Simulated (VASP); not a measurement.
# Pt (Fm-3m) in VASP: a series of runs, part 2 of 2

VASP 6.6.1.

## Step 3: Relaxation of cell and atoms, RPBE

This run uses another cell than the first one, of 15.33 Å³/atom.

File INCAR:

```
SYSTEM = Pt
ALGO     = Normal         ! electronic algorithm
EDIFF    = 1E-7           ! SCF threshold, eV
EDIFFG   = -0.05          ! ionic threshold
ENCUT    = 500            ! plane-wave cutoff, eV
GGA      = RP             ! functional
GGA_COMPAT= .FALSE.      
IBRION   = 2              ! ionic algorithm
ISIF     = 3              ! what is computed and relaxed
ISMEAR   = 0              ! smearing method
LASPH    = .TRUE.         ! aspherical terms in the spheres
LCHARG   = .FALSE.        ! write CHGCAR
LREAL    = .FALSE.        ! projectors in reciprocal space
LWAVE    = .FALSE.        ! write WAVECAR
NELM     = 120            ! most SCF steps
NELMIN   = 4            
NSW      = 100            ! ionic steps
PREC     = Accurate       ! precision mode
SIGMA    = 0.1            ! smearing width, eV
```

File KPOINTS:

```
k-points
0
G
  8 8 8
  0 0 0
```

File POSCAR:

```
Pt
1.0
    0.0000000000      1.9715751800      1.9715751800
    1.9715751800      0.0000000000      1.9715751800
    1.9715751800      1.9715751800      0.0000000000
Pt
1
Direct
    0.0000000000      0.0000000000      0.0000000000
```

Potentials or basis: VASP PAW PBE potentials, release 64 (Pt).

On the command line:

```
$ cat potpaw_PBE.64/Pt/POTCAR > POTCAR
$ mpirun -np 1 vasp_std > vasp.out
```

OUTCAR:

```text
SYSTEM = Pt
   EDIFF = 1E-7
   EDIFFG = -0.05
   ENCUT = 500
   GGA = RP
   IBRION = 2
   ISIF = 3
   ISMEAR = 0
   LASPH = .TRUE.
   LREAL = .FALSE.
   NELM = 120
   NELMIN = 4
   NSW = 100
   PREC = Accurate

 ion  position               nearest neighbor table
   1  0.000  0.000  0.000-

  LATTYP: Found a face centered cubic cell.
 ALAT       =     3.9431503600

  Lattice vectors:

 A1 = (   0.0000000000,   1.9715751800,   1.9715751800)
 A2 = (   1.9715751800,   0.0000000000,   1.9715751800)
 A3 = (   1.9715751800,   1.9715751800,   0.0000000000)

Analysis of symmetry for initial positions (statically):
=====================================================================
 Subroutine PRICEL returns:
 Original cell was already a primitive cell.

 Routine SETGRP: Setting up the symmetry group for a
 face centered cubic supercell.

 Subroutine GETGRP returns: Found 48 space group operations
 (whereof 48 operations were pure point group operations)
 out of a pool of 48 trial point group operations.

The static configuration has the point symmetry O_h .

Analysis of symmetry for dynamics (positions and initial velocities):
=====================================================================
 Subroutine PRICEL returns:
 Original cell was already a primitive cell.

 Routine SETGRP: Setting up the symmetry group for a
 face centered cubic supercell.

 Subroutine GETGRP returns: Found 48 space group operations
 (whereof 48 operations were pure point group operations)
 out of a pool of 48 trial point group operations.

The dynamic configuration has the point symmetry O_h .

 Subroutine INISYM returns: Found 48 space group operations
 (whereof 48 operations are pure point group operations),
 and found     1 'primitive' translations

----------------------------------------------------------------------------------------

                                     Primitive cell

  volume of cell :      15.3275

  direct lattice vectors                    reciprocal lattice vectors
     0.000000000  1.971575180  1.971575180    -0.253604329  0.253604329  0.253604329
     1.971575180  0.000000000  1.971575180     0.253604329 -0.253604329  0.253604329
     1.971575180  1.971575180  0.000000000     0.253604329  0.253604329 -0.253604329

  length of vectors
     2.788228359  2.788228359  2.788228359     0.439255582  0.439255582  0.439255582

  position of ions in fractional coordinates (direct lattice)
     0.000000000  0.000000000  0.000000000

  ion indices of the primitive-cell ions
   primitive index   ion index
                 1           1

----------------------------------------------------------------------------------------

 KPOINTS: k-points

Automatic generation of k-mesh.
 Grid dimensions read from file:
 generate k-points for:    8    8    8

 Generating k-lattice:

  Cartesian coordinates                     Fractional coordinates (reciprocal lattice)
    -0.031700541  0.031700541  0.031700541     0.125000000  0.000000000  0.000000000
     0.031700541 -0.031700541  0.031700541     0.000000000  0.125000000  0.000000000
     0.031700541  0.031700541 -0.031700541     0.000000000  0.000000000  0.125000000

  Length of vectors
     0.054906948  0.054906948  0.054906948

  Shift w.r.t. Gamma in fractional coordinates (k-lattice)
     0.000000000  0.000000000  0.000000000

 Subroutine IBZKPT returns following result:
 ===========================================

 Found     29 irreducible k-points:

 Following reciprocal coordinates:
            Coordinates               Weight
  0.000000  0.000000  0.000000      1.000000
  0.125000  0.000000  0.000000      8.000000
  0.250000  0.000000  0.000000      8.000000
  0.375000  0.000000  0.000000      8.000000
  0.500000  0.000000  0.000000      4.000000
  0.125000  0.125000  0.000000      6.000000
[... 16 lines left out ...]
  0.500000  0.250000  0.125000     48.000000
 -0.375000  0.250000  0.125000     24.000000
 [... further k-points ...]
   k-points           NKPTS =     29   k-points in BZ     NKDIM =     29   number of bands    NBANDS=      9
   number of dos      NEDOS =    301   number of ions     NIONS =      1
   total plane-waves  NPLWV =   8000
   dimension x,y,z NGX =    20 NGY =   20 NGZ =   20
   dimension x,y,z NGXF=    40 NGYF=   40 NGZF=   40
   ions per type =               1
   NGX,Y,Z   is equivalent  to a cutoff of  11.92, 11.92, 11.92 a.u.
   NGXF,Y,Z  is equivalent  to a cutoff of  23.85, 23.85, 23.85 a.u.
 SYSTEM =  Pt
   PREC   = accura    normal or accurate (medium, high low for compatibility)
   ISTART =      0    job   : 0-new  1-cont  2-samecut
   ICHARG =      2    charge: 1-file 2-atom 10-const
   ISPIN  =      1    spin polarized calculation?
   LNONCOLLINEAR =      F non collinear calculations
   LSORBIT =      F    spin-orbit coupling
   LASPH  =      T    aspherical Exc in radial PAW
   ENCUT  =  500.0 eV  36.75 Ry    6.06 a.u.   5.08  5.08  5.08*2*pi/ulx,y,z
   NELM   =    120;   NELMIN=  4; NELMDL= -5     # of ELM steps
   EDIFF  = 0.1E-06   stopping-criterion for ELM
   LREAL  =      F    real-space projection
   EDIFFG = -.5E-01   stopping-criterion for IOM
   NSW    =    100    number of steps for IOM
   IBRION =      2    ionic relax: 0-MD 1-quasi-New 2-CG
   NFREE  =      1    steps in history (QN), initial steepest desc. (CG)
   ISIF   =      3    stress and relaxation
   ISYM   =      2    0-nonsym 1-usesym 2-fastsym
   POTIM  = 0.5000    time-step for ionic-motion
   TEBEG  =    0.0;   TEEND  =   0.0 temperature during run
   PSTRESS=    0.0 pullay stress
   NELECT =      10.0000    total number of electrons
   NUPDOWN=      -1.0000    fix difference up-down
   EMIN   =  10.00;   EMAX   =-10.00  energy-range for DOS
   EFERMI =   0.00;   METHOD = LEGACY
   ISMEAR =     0;   SIGMA  =   0.10  broadening in eV -4-tet -1-fermi 0-gaus
   EFERMI_NEDOS =   21; number of points for ismear=-14 and -15
   IALGO  =     38    algorithm
   IMIX   =      4    mixing-type and parameters
     AMIX     =   0.40;   BMIX     =  1.00
     AMIX_MAG =   1.60;   BMIX_MAG =  1.00
  volume/ion in A,a.u.               =      15.33       103.43
  Fermi-wavevector in a.u.,A,eV,Ry     =   1.419880  2.683183 27.430132  2.016058
  Thomas-Fermi vector in A             =   2.540854
   LORBIT       =      0    0 simple, 1 ext, 2 COOP (PROOUT), +10 PAW based schemes
   GGA     = RP    functional components
   LHFCALC =     F    Hartree Fock is set to
   AEXX    =    0.0000 exact exchange contribution
   IVDW    =     0    specifies the selected vdW correction
   LEPSILON=     F    determine dielectric tensor
   LRPA    =     F    only Hartree local field effects (RPA)
 conjugate gradient relaxation of ions
 non-spin polarized calculation
 Gauss-broadening in eV      SIGMA  =   0.10
  energy-cutoff  :      500.00
  volume of cell :       15.33
 maximum number of plane-waves:       399
   NGX = 11   NGY = 11   NGZ = 11

--------------------------------------- Ionic step        1  -------------------------------------------

 number of electron      10.0000002 magnetization

 Free energy of the ion-electron system (eV)
  ---------------------------------------------------
  ext. energy  EPLUGINS =         0.00000000
  ---------------------------------------------------
  free energy    TOTEN  =        -5.43134498 eV

  energy without entropy =       -5.42212298  energy(sigma->0) =       -5.42673398

------------------------ aborting loop because EDIFF is reached ----------------------------------------

  FORCE on cell =-STRESS in cart. coord.  units (eV):
  Direction    XX          YY          ZZ          XY          YZ          ZX
  --------------------------------------------------------------------------------------
  -------------------------------------------------------------------------------------
  Total        0.7956476      0.7956476      0.7956476     -0.0000000      0.0000000     -0.0000000
  in kB       83.1689731     83.1689731     83.1689731     -0.0000000      0.0000000     -0.0000000
  external PRESSURE =      83.1689731 kB  Pullay stress =       0.0000000 kB
[... 22 lines left out ...]
--------------------------------------- Ionic step        2  -------------------------------------------

 number of electron      10.0000002 magnetization

 E-fermi :   8.9801     XC(G=0): -12.6609

 val. band max:        8.8650727868   @ k =  -0.3750   0.3750   0.0000
 cond. band min:       8.9855711399   @ k =   0.5000   0.5000   0.0000
 fundamental gap:      0.1204983531
 Fermi energy:         8.9801309159

 k-point     1 :       0.0000    0.0000    0.0000
  band No.  band energies     occupation
      1       0.2301      2.00000
      2       5.9591      2.00000
      3       5.9591      2.00000
      4       5.9591      2.00000
      5       7.6818      2.00000
      6       7.6818      2.00000
      7      23.9268      0.00000
      8      28.1953      0.00000
      9      28.1953      0.00000
[... 310 lines left out ...]
--------------------------------------- Ionic step        3  -------------------------------------------

 number of electron      10.0000001 magnetization

 Free energy of the ion-electron system (eV)
  ---------------------------------------------------
  ext. energy  EPLUGINS =         0.00000000
  ---------------------------------------------------
  free energy    TOTEN  =        -5.44399071 eV

  energy without entropy =       -5.43407567  energy(sigma->0) =       -5.43903319

 E-fermi :  10.3372     XC(G=0): -13.1411

 val. band max:       10.2109542151   @ k =  -0.3750   0.3750   0.0000
 cond. band min:      10.3484446352   @ k =  -0.2500   0.1250   0.0000
 fundamental gap:      0.1374904201
 Fermi energy:        10.3371798820

 k-point     1 :       0.0000    0.0000    0.0000
  band No.  band energies     occupation
      1       0.7806      2.00000
      2       6.8971      2.00000
      3       6.8971      2.00000
      4       6.8971      2.00000
      5       8.8644      2.00000
      6       8.8644      2.00000
      7      25.1626      0.00000
      8      29.8689      0.00000
      9      29.8689      0.00000
[... 304 lines left out ...]
  FREE ENERGIE OF THE ION-ELECTRON SYSTEM (eV)
  ---------------------------------------------------
  free  energy   TOTEN  =        -5.4439907124 eV

  energy  without entropy=       -5.4340756737  energy(sigma->0) =       -5.43903319

 reached required accuracy - stopping structural energy minimisation
```

Wall time 12 s (1 thread of Intel Xeon 8481C, shared host); peak memory 0.13 GiB.

What came out:

```yaml
Free_energy: -5.4440 eV
Relaxed_volume: 15.85 Å³/atom
Relaxed_cell: a = 2.820 Å, b = 2.820 Å, c = 2.820 Å, α = 60.00°, β = 60.00°, γ = 60.00°
Space_group_after_relaxing_to_0.1_Å: Fm-3m (No. 225)
Energy_gained_by_relaxing: 12.6 meV/atom
Ionic_steps: 3
Pressure_after_relaxing: -0.2 GPa
Band_gap_on_the_k_mesh: zero (bands 5 and 6 overlap by 2.04 eV)
```

The path:
```
step  energy change (eV)  largest force (eV/Å)  pressure (GPa)  volume (Å³)
   1              0.0000                0.0000            8.32        15.33
   2              0.0530                0.0000          -14.40        17.16
   3             -0.0126                0.0000           -0.25        15.85
```

Final structure:
```yaml
crystal:
  lattice:
    - [0.00000, 1.99383, 1.99383]
    - [1.99383, 0.00000, 1.99383]
    - [1.99383, 1.99383, 0.00000]
  atoms:
    - { symbol: Pt, position: [0.00000, 0.00000, 0.00000] }
```

Levels at points of the mesh, in eV from the Fermi level:
| k point | band 2 | band 3 | band 4 | band 5 | band 6 | band 7 | band 8 | band 9 |
| --- | --- | --- | --- | --- | --- | --- | --- | --- |
| (0.00, 0.00, 0.00) | -3.44 | -3.44 | -3.44 | -1.47 | -1.47 | 14.83 | 19.53 | 19.53 |
| (0.50, 0.00, 0.00) | -3.50 | -3.50 | -0.17 | 0.06 | 0.06 | 5.55 | 14.39 | 18.72 |
| (0.50, 0.50, 0.00) | -6.05 | 0.02 | 0.47 | 0.47 | 1.98 | 8.44 | 11.34 | 11.34 |

Caveat: the PAW data sets were made with another functional, which shifts forces and pressure a little; spin-orbit coupling is left out, which moves the levels of the heavy elements.

The gap in the log of VASP goes by the Fermi energy; the results here count the filled bands.